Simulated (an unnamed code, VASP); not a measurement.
# Two plane-wave programs on RbBr

File INCAR:

```
PREC = Accurate ; ENCUT = 500
EDIFF = 1E-6 ; ISMEAR = 0
SIGMA = 0.05 ; LREAL = False
LASPH = True ; NELM = 120
ALGO = Normal ; ISIF = 2
LWAVE = False ; LCHARG = False
GGA = PE ; NBANDS = 15
GGA_COMPAT = False
```

File KPOINTS:

```
Automatic mesh
0
Gamma
  8 8 8
```

POSCAR

```
RbBr
1.0
    0.0000000000      3.4452373310      3.4452373310
    3.4452373310      0.0000000000      3.4452373310
    3.4452373310      3.4452373310      0.0000000000
Rb Br
1 1
Direct
    0.5000000000      0.5000000000      0.5000000000
    0.0000000000      0.0000000000      0.0000000000
```

Input for the unnamed code:

```yaml
crystal:
  lattice:
    - [0.0, 3.4452373262, 3.4452373262]
    - [3.4452373262, 0.0, 3.4452373262]
    - [3.4452373262, 3.4452373262, 0.0]
  atoms:
    - { symbol: Rb, position: [0.5, 0.5, 0.5] }
    - { symbol: Br, position: [0.0, 0.0, 0.0] }
basis:
  ecutwfc: 420
  ecutrho_ratio: 4
kpoints:
  mp_grid: { grid: [8, 8, 8] }
hamiltonian:
  xc: pbe
scf:
  occupations: { method: gaussian, width: 0.05 }
output:
  forces: true
  stress: true
  eigenvalues: true
```

Alike in both runs: task single point; functional PBE; k mesh 8 × 8 × 8; occupations gaussian, width 0.05 eV; no spin polarisation.

```csv
,VASP,unnamed code
version,VASP 6.6.1,unnamed code
potentials or method,"VASP PAW PBE potentials, release 64 (Rb_sv, Br)","scalar-relativistic, plane waves, PAW"
plane-wave cutoff (eV),500,420
valence electrons in the cell,16,16
```

|  | VASP | unnamed code | unnamed code less VASP |
| --- | --- | --- | --- |
| gap on the k mesh at the Fermi level (eV) | 4.32 | 4.32 | +0.003 |
| least direct gap on the mesh (eV) | 4.32 | 4.32 | +0.003 |
| pressure (GPa) | 0.8 | 0.7 | -0.02 |

The functional is the same, so the differences come from potentials, cutoffs and numerics.

How long it took:

|  | unnamed code | VASP |
| --- | --- | --- |
| wall time | 0.46 s | not given |
| run on | 8 threads | 1 core |
| processor | Arm Neoverse V1 | Intel Xeon 8259CL |
| launch command | `dft run input.yaml --threads 8 --pin off --max-ram 15360MiB --backend cpu --events-out ev --progress --plain --runs-dir out` | `mpirun -np 1 vasp_std > vasp.out` |

Each time is that of a single run on a host shared with other jobs, which can slow it. A run may also have computed things that aren't shown. The unnamed code was a development build.
